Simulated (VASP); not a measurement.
# Ti6Ge (P-62m) in VASP: single point with PBE

Aim: the single point of Ti6Ge with PBE.

All numbers are computed with VASP 6.6.1; they aren't measurements. Logs are shortened: lines on timing, memory, paths and dates and some standing lists are left out, and cuts for length are marked.

## 1. The cell of the first run

The structure is hexagonal, space group P-62m (No. 189). The conventional cell has a = 5.386 Å, b = 5.386 Å, c = 4.741 Å, α = 90.00°, β = 90.00°, γ = 120.00°. Ti (site symmetry m2m) has 10 Ti at 2.59 to 3.30 Å and 2 Ge at 2.60 to 2.78 Å within 3.4 Å. Within 3.4 Å of Ti (site symmetry m2m) lie 12 Ti at 2.59 to 3.30 Å and 2 Ge at 2.94 Å. Ge (site symmetry -62m) has 12 Ti at 2.60 to 2.94 Å within 3.4 Å.

## 2. Single point, PBE

Contents of INCAR:

```
PREC = Accurate
ENCUT = 620
EDIFF = 1E-6
ISMEAR = 0
SIGMA = 0.2
LREAL = F
LASPH = T
NELM = 300
ALGO = All
ISIF = 2
LWAVE = F
LCHARG = T
GGA = PE
LVHAR = T
NBANDS = 52
GGA_COMPAT = F
ISEARCH = 1
KPAR = 4
```

Contents of KPOINTS:

```
Automatic mesh
0
Gamma
  6 6 6
```

Contents of POSCAR:

```
Ti6Ge
1.0
    0.0000000000      0.0000000000      4.7407073309
    5.3860326451      0.0000000000      0.0000000000
   -2.6930163226      4.6644410962      0.0000000000
Ti Ge
6 1
Direct
    0.5000000000      0.5165042900      0.0000000000
    0.5000000000      1.0000000000      0.5165042900
    0.5000000000      0.4834957100      0.4834957100
    0.0000000000      0.3236059947      0.0000000000
    0.0000000000      0.0000000000      0.3236059947
    0.0000000000      0.6763940053      0.6763940053
    0.5000000000      0.0000000000      0.0000000000
```

Potentials or basis: VASP PAW PBE potentials, release 64 (Ti_sv, Ge_d).

Started as:

```bash
$ cat potpaw_PBE.64/Ti_sv/POTCAR potpaw_PBE.64/Ge_d/POTCAR > POTCAR
$ mpirun -np 4 vasp_std > vasp.out
```

OUTCAR:

```text
PREC = Accurate
   ENCUT = 620
   EDIFF = 1E-6
   ISMEAR = 0
   LREAL = F
   LASPH = T
   NELM = 300
   ISIF = 2
   GGA = PE

 ion  position               nearest neighbor table
   1  0.500  0.517  0.000-   4 2.59   4 2.59   7 2.60   2 2.70   2 2.70   3 2.70   3 2.70   7 2.78

   2  0.500  0.000  0.517-   5 2.59   5 2.59   7 2.60   1 2.70   1 2.70   3 2.70   3 2.70   7 2.78

   3  0.500  0.483  0.483-   6 2.59   6 2.59   7 2.60   1 2.70   1 2.70   2 2.70   2 2.70   7 2.78

   4  0.000  0.324  0.000-   1 2.59   1 2.59
   5  0.000  0.000  0.324-   2 2.59   2 2.59
   6  0.000  0.676  0.676-   3 2.59   3 2.59
   7  0.500  0.000  0.000-   3 2.60   2 2.60   1 2.60   3 2.78   2 2.78   1 2.78

  LATTYP: Found a hexagonal cell.
 ALAT       =     5.3860326451
 C/A-ratio  =     0.8801854061

  Lattice vectors:

 A1 = (   5.3860326451,   0.0000000000,   0.0000000000)
 A2 = (  -2.6930163226,   4.6644410962,   0.0000000000)
 A3 = (   0.0000000000,   0.0000000000,   4.7407073309)

Analysis of symmetry for initial positions (statically):
=====================================================================
 Subroutine PRICEL returns:
 Original cell was already a primitive cell.

 Routine SETGRP: Setting up the symmetry group for a
 hexagonal supercell.

 Subroutine GETGRP returns: Found 12 space group operations
 (whereof 12 operations were pure point group operations)
 out of a pool of 24 trial point group operations.

The static configuration has the point symmetry D_3h.

Analysis of symmetry for dynamics (positions and initial velocities):
=====================================================================
 Subroutine PRICEL returns:
 Original cell was already a primitive cell.

 Routine SETGRP: Setting up the symmetry group for a
 hexagonal supercell.

 Subroutine GETGRP returns: Found 12 space group operations
 (whereof 12 operations were pure point group operations)
 out of a pool of 24 trial point group operations.

The dynamic configuration has the point symmetry D_3h.

 Subroutine INISYM returns: Found 12 space group operations
 (whereof 12 operations are pure point group operations),
 and found     1 'primitive' translations

----------------------------------------------------------------------------------------

                                     Primitive cell

  volume of cell :     119.1000

  direct lattice vectors                    reciprocal lattice vectors
     0.000000000  0.000000000  4.740707331     0.000000000  0.000000000  0.210938987
     5.386032645  0.000000000  0.000000000     0.185665418  0.107193979  0.000000000
    -2.693016323  4.664441096  0.000000000     0.000000000  0.214387958  0.000000000

  length of vectors
     4.740707331  5.386032645  5.386032645     0.210938987  0.214387958  0.214387958

  position of ions in fractional coordinates (direct lattice)
     0.500000000  0.516504290  0.000000000
     0.500000000  0.000000000  0.516504290
     0.500000000  0.483495710  0.483495710
     0.000000000  0.323605995  0.000000000
     0.000000000  0.000000000  0.323605995
     0.000000000  0.676394005  0.676394005
     0.500000000  0.000000000  0.000000000

  ion indices of the primitive-cell ions
   primitive index   ion index
                 1           1
                 2           2
                 3           3
                 4           4
                 5           5
                 6           6
                 7           7

----------------------------------------------------------------------------------------

 KPOINTS: Automatic mesh

Automatic generation of k-mesh.
 Grid dimensions read from file:
 generate k-points for:    6    6    6

 Generating k-lattice:

  Cartesian coordinates                     Fractional coordinates (reciprocal lattice)
     0.000000000  0.000000000  0.035156498     0.166666667  0.000000000  0.000000000
     0.030944236  0.017865663  0.000000000     0.000000000  0.166666667  0.000000000
     0.000000000  0.035731326  0.000000000     0.000000000  0.000000000  0.166666667

  Length of vectors
     0.035156498  0.035731326  0.035731326

  Shift w.r.t. Gamma in fractional coordinates (k-lattice)
     0.000000000  0.000000000  0.000000000

 Subroutine IBZKPT returns following result:
 ===========================================

 Found     28 irreducible k-points:

 Following reciprocal coordinates:
            Coordinates               Weight
  0.000000  0.000000  0.000000      1.000000
  0.166667  0.000000  0.000000      2.000000
  0.333333  0.000000  0.000000      2.000000
  0.500000  0.000000  0.000000      1.000000
  0.000000  0.166667 -0.000000      6.000000
  0.166667  0.166667 -0.000000     12.000000
[... 16 lines left out ...]
  0.333333  0.333333  0.166667     24.000000
  0.500000  0.333333  0.166667     12.000000
 [... further k-points ...]
   k-points           NKPTS =     28   k-points in BZ     NKDIM =     28   number of bands    NBANDS=     52
   number of dos      NEDOS =    301   number of ions     NIONS =      7
   total plane-waves  NPLWV =  92160
   dimension x,y,z NGX =    40 NGY =   48 NGZ =   48
   dimension x,y,z NGXF=    80 NGYF=   96 NGZF=   96
   ions per type =               6   1
   NGX,Y,Z   is equivalent  to a cutoff of  14.03, 14.82, 14.82 a.u.
   NGXF,Y,Z  is equivalent  to a cutoff of  28.05, 29.63, 29.63 a.u.
 SYSTEM =  unknown system
   PREC   = accura    normal or accurate (medium, high low for compatibility)
   ISTART =      0    job   : 0-new  1-cont  2-samecut
   ICHARG =      2    charge: 1-file 2-atom 10-const
   ISPIN  =      1    spin polarized calculation?
   LNONCOLLINEAR =      F non collinear calculations
   LSORBIT =      F    spin-orbit coupling
   LASPH  =      T    aspherical Exc in radial PAW
   ENCUT  =  620.0 eV  45.57 Ry    6.75 a.u.   9.62 10.94 10.94*2*pi/ulx,y,z
   NELM   =    300;   NELMIN=  2; NELMDL= -5     # of ELM steps
   EDIFF  = 0.1E-05   stopping-criterion for ELM
   LREAL  =      F    real-space projection
[... 7 lines left out ...]
   TEBEG  =    0.0;   TEEND  =   0.0 temperature during run
   PSTRESS=    0.0 pullay stress
   NELECT =      86.0000    total number of electrons
   NUPDOWN=      -1.0000    fix difference up-down
   EMIN   =  10.00;   EMAX   =-10.00  energy-range for DOS
   EFERMI =   0.00;   METHOD = LEGACY
   ISMEAR =     0;   SIGMA  =   0.20  broadening in eV -4-tet -1-fermi 0-gaus
   EFERMI_NEDOS =   21; number of points for ismear=-14 and -15
   IALGO  =     58    algorithm
   IMIX   =      4    mixing-type and parameters
     AMIX     =   0.40;   BMIX     =  1.00
     AMIX_MAG =   1.60;   BMIX_MAG =  1.00
  volume/ion in A,a.u.               =      17.01       114.82
  Fermi-wavevector in a.u.,A,eV,Ry     =   1.468713  2.775466 29.349388  2.157119
  Thomas-Fermi vector in A             =   2.584178
   LORBIT       =      0    0 simple, 1 ext, 2 COOP (PROOUT), +10 PAW based schemes
   GGA     = PE    functional components
   LHFCALC =     F    Hartree Fock is set to
   AEXX    =    0.0000 exact exchange contribution
   IVDW    =     0    specifies the selected vdW correction
   LEPSILON=     F    determine dielectric tensor
   LRPA    =     F    only Hartree local field effects (RPA)
 non-spin polarized calculation
 Gauss-broadening in eV      SIGMA  =   0.20
  energy-cutoff  :      620.00
  volume of cell :      119.10
 maximum number of plane-waves:      4203
 NGX is ok and might be reduce to    40

 number of electron      86.0000001 magnetization

 Free energy of the ion-electron system (eV)
  ---------------------------------------------------
  ext. energy  EPLUGINS =         0.00000000
  ---------------------------------------------------
  free energy    TOTEN  =       -51.45220722 eV

  energy without entropy =      -51.21353986  energy(sigma->0) =      -51.33287354

 E-fermi :   8.2072     XC(G=0): -11.5844

 val. band max:        8.2058657508   @ k =   0.0000   0.5000  -0.0000
 cond. band min:       8.2183637666   @ k =   0.5000   0.3333  -0.0000
 fundamental gap:      0.0124980159
 Fermi energy:         8.2071506073

 k-point     1 :       0.0000    0.0000    0.0000
  band No.  band energies     occupation
      1     -48.5520      2.00000
      2     -48.5053      2.00000
      3     -48.5053      2.00000
      4     -48.0521      2.00000
      5     -47.9137      2.00000
      6     -47.9137      2.00000
[... 44 lines left out ...]
     51      10.4205      0.00000
     52      10.5313      0.00000

 k-point     2 :       0.1667    0.0000    0.0000
  band No.  band energies     occupation
      1     -48.5487      2.00000
      2     -48.5034      2.00000
      3     -48.5034      2.00000
      4     -48.0557      2.00000
      5     -47.9159      2.00000
      6     -47.9159      2.00000
[... 44 lines left out ...]
     51      10.2317      0.00000
     52      10.5251      0.00000

 k-point     3 :       0.3333    0.0000    0.0000
  band No.  band energies     occupation
      1     -48.5421      2.00000
      2     -48.4996      2.00000
      3     -48.4996      2.00000
      4     -48.0630      2.00000
      5     -47.9202      2.00000
      6     -47.9202      2.00000
[... 44 lines left out ...]
     51      10.3408      0.00000
     52      10.5239      0.00000
[... 1046 lines left out ...]
 k-point    23 :       0.3333    0.3333    0.1667
  band No.  band energies     occupation
      1     -48.5238      2.00000
      2     -48.5115      2.00000
      3     -48.5059      2.00000
      4     -48.0158      2.00000
      5     -47.9683      2.00000
      6     -47.9204      2.00000
[... 44 lines left out ...]
     51      10.1030      0.00000
     52      10.4837      0.00000

 k-point    24 :       0.5000    0.3333    0.1667
  band No.  band energies     occupation
      1     -48.5214      2.00000
      2     -48.5090      2.00000
      3     -48.5037      2.00000
      4     -48.0190      2.00000
      5     -47.9710      2.00000
      6     -47.9225      2.00000
[... 44 lines left out ...]
     51      10.3849      0.00000
     52      10.6243      0.00000

 [... further k-points ...]

------------------------ aborting loop because EDIFF is reached ----------------------------------------

  FORCE on cell =-STRESS in cart. coord.  units (eV):
  Direction    XX          YY          ZZ          XY          YZ          ZX
  --------------------------------------------------------------------------------------
  -------------------------------------------------------------------------------------
  Total       -0.0310654     -0.0310654      0.1740029      0.0000000     -0.0000000      0.0000000
  in kB       -0.4179036     -0.4179036      2.3407511      0.0000000     -0.0000000      0.0000000
  external PRESSURE =       0.5016480 kB  Pullay stress =       0.0000000 kB

 VOLUME and BASIS-vectors are now :
 -----------------------------------------------------------------------------
  energy-cutoff  :      620.00
  volume of cell :      119.10
      direct lattice vectors                 reciprocal lattice vectors
     0.000000000  0.000000000  4.740707331     0.000000000  0.000000000  0.210938987
     5.386032645  0.000000000  0.000000000     0.185665418  0.107193979  0.000000000
    -2.693016323  4.664441096  0.000000000     0.000000000  0.214387958  0.000000000

 POSITION                                       TOTAL-FORCE (eV/Angst)
 -----------------------------------------------------------------------------------
      2.78191      0.00000      2.37035        -0.000564      0.000000     -0.000000
     -1.39095      2.40920      2.37035         0.000282     -0.000488     -0.000000
      1.30206      2.25524      2.37035         0.000282      0.000488      0.000000
      1.74295      0.00000      0.00000        -0.020332      0.000000     -0.000000
     -0.87148      1.50944      0.00000         0.010166     -0.017608     -0.000000
      1.82154      3.15500      0.00000         0.010166      0.017608      0.000000
      0.00000      0.00000      2.37035        -0.000000      0.000000     -0.000000
 -----------------------------------------------------------------------------------
    total drift:                                0.000002      0.000002     -0.000000

  FREE ENERGIE OF THE ION-ELECTRON SYSTEM (eV)
  ---------------------------------------------------
  free  energy   TOTEN  =       -51.4522072249 eV

  energy  without entropy=      -51.2135391357  energy(sigma->0) =      -51.33287318
```

Run time: 2.3 min. Hardware: 4 MPI ranks of Intel Xeon 6975P-C (Granite Rapids), shared host; peak memory 0.57 GiB.

Results:

```yaml
Free_energy: -51.4522 eV
Pressure: 0.1 GPa
Largest_force: 0.020 eV/Å
Band_gap_on_the_k_mesh: zero (bands 43 and 44 overlap by 0.73 eV)
```

Forces on the atoms (eV/Å):
```
Ti  -0.001  0.000  0.000
Ti   0.000  0.000  0.000
Ti   0.000  0.000  0.000
Ti  -0.020  0.000  0.000
Ti   0.010 -0.018  0.000
Ti   0.010  0.018  0.000
Ge   0.000  0.000  0.000
```

Levels at points of the mesh, in eV from the Fermi level:
| k point | band 41 | band 42 | band 43 | band 44 | band 45 | band 46 |
| --- | --- | --- | --- | --- | --- | --- |
| (0.00, 0.00, 0.00) | -0.48 | -0.30 | -0.29 | -0.29 | 0.49 | 0.88 |
| (0.50, 0.00, 0.00) | -0.56 | -0.26 | -0.20 | 0.27 | 0.27 | 0.34 |
| (0.00, 0.50, 0.00) | -0.26 | 0.00 | 0.43 | 0.44 | 0.55 | 0.87 |
| (0.50, 0.50, 0.00) | -0.34 | -0.16 | -0.05 | 0.12 | 0.24 | 0.29 |
